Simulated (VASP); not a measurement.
Set up this calculation in VASP 6.6.1, as the native input.

- Task: single point
- Functional: PBE
- Potentials or basis: VASP PAW PBE potentials, release 64 (Fe)
- Cutoff: 520 eV
- k mesh: 22 × 22 × 22
- Occupations: gaussian, width 0.05 eV
- Spin: no spin polarisation
- Dipole correction: no
- Further INCAR settings: ALGO = Normal; EDIFF = 1e-07; NBANDS = 10

The structure of Fe lies in POSCAR:

```
Fe
1.0
   -1.4155932731      1.4155932731      1.4155932731
    1.4155932731     -1.4155932731      1.4155932731
    1.4155932731      1.4155932731     -1.4155932731
Fe
1
Direct
    0.0000000000      0.0000000000      0.0000000000
```

These files were run (other wordings do the same):

INCAR

```
SYSTEM = Fe
PREC     = Accurate       ! precision mode
ENCUT    = 520            ! plane-wave cutoff, eV
EDIFF    = 1E-7           ! SCF threshold, eV
ISMEAR   = 0              ! smearing method
SIGMA    = 0.05           ! smearing width, eV
LREAL    = .FALSE.        ! projectors in reciprocal space
LASPH    = .TRUE.         ! aspherical terms in the spheres
NELM     = 100            ! most SCF steps
ALGO     = Normal         ! electronic algorithm
ISIF     = 2              ! what is computed and relaxed
LWAVE    = .FALSE.        ! write WAVECAR
LCHARG   = .FALSE.        ! write CHGCAR
GGA      = PE             ! functional
NBANDS   = 10             ! bands
```

KPOINTS

```
regular mesh
0
G
  22 22 22
  0 0 0
```

Potentials or basis: VASP PAW PBE potentials, release 64 (Fe).

Launch:

```console
$ cat potpaw_PBE.64/Fe/POTCAR > POTCAR
$ mpirun -np 1 vasp_std > vasp.out
```

Results of the run:

| Item | Value |
| --- | --- |
| Pressure | -18.0 GPa |
| Band gap on the k mesh | zero (band 4 reaches 6.80 eV, above the bottom of band 5 at 4.93 eV) |

Caveat: the run has no spin polarisation.

It took 20 s on 1 thread of Intel(R) Xeon(R) Platinum 8559C (Emerald Rapids), on a shared host, peak memory 0.14 GiB.
